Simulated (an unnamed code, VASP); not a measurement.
## NbP in VASP and in the unnamed code

```xyz
2
Lattice="3.3314 0.0000 0.0000 -1.6657 2.8850 0.0000 0.0000 0.0000 3.3397" Properties=species:S:1:pos:R:3 pbc="T T T"
Nb    1.6657    0.9617    1.6699
P     0.0000    1.9234    0.0000
```

Alike in both runs: functional PBE; k mesh 15 × 15 × 12; occupations gaussian, width 0.1 eV; no spin polarisation.

The unnamed code relaxed the structure, and its values are those at the end. VASP's run is a single point on that final structure, the one shown.

```csv
,VASP,unnamed code
version,VASP 6.6.1,unnamed code
potentials or method,"VASP PAW PBE potentials, release 64 (Nb_sv, P), cutoff 520 eV","scalar-relativistic, plane waves, PAW"
valence electrons in the cell,18,18
```

```tsv
	VASP	unnamed code	unnamed code less VASP
gap on the k mesh at the Fermi level (eV)	none	none	-
pressure (GPa)	-0.4	0.0	+0.37
```

A gap of «none» marks a metal or a gap that the smearing closes. With one functional, cell and mesh, what is left measures potentials, basis and numerics.

Run times:

- unnamed code: 59 s of wall time on 1 thread (processor not recorded), started by `dft run input.yaml --threads 1 --pin off --max-ram 1331MiB --backend cpu --events-out ev --progress --plain --runs-dir out`.

Each run was timed once on a host shared with other jobs, which can slow it. The unnamed code's time covers its whole relaxation, of 4 steps. The unnamed code was a development build.
